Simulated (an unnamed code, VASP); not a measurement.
## Two plane-wave programs on MoI3

```
CELL_PARAMETERS angstrom
5.60468 0.00000 0.00000
0.00000 5.60468 0.00000
0.00000 0.00000 5.60468
ATOMIC_POSITIONS crystal
Mo 0.00000 0.00000 0.00000
I 0.50000 0.00000 0.00000
I 0.00000 0.00000 0.50000
I 0.00000 0.50000 0.00000
```

Alike in both runs: task single point; functional PBEsol; k mesh 6 × 6 × 6; occupations gaussian, width 0.05 eV; collinear spin.

```csv
,VASP,unnamed code
version,VASP 6.6.1,unnamed code
potentials or method,"VASP PAW PBE potentials, release 64 (Mo_sv, I)","scalar-relativistic, plane waves, PAW"
plane-wave cutoff (eV),520,420
valence electrons in the cell,35,65
```

```tsv
	VASP	unnamed code	unnamed code less VASP
gap on the k mesh at the Fermi level (eV)	none	none	-
pressure (GPa)	-1.0	-1.0	-0.02
net moment per atom (μB)	0.75	0.75	0.000
size of the moment on the site where the two differ most (μB)	2.42	2.24	-0.179
```

VASP's potentials were made for PBE, not for PBEsol. Site moments also hang on the region over which each program counts them. A gap of «none» marks a metal or a gap that the smearing closes. VASP's potentials hold 35 valence electrons a cell and the unnamed code's 65, so a difference there can come from the potentials and not from the codes.

Neither program's run includes spin-orbit coupling.
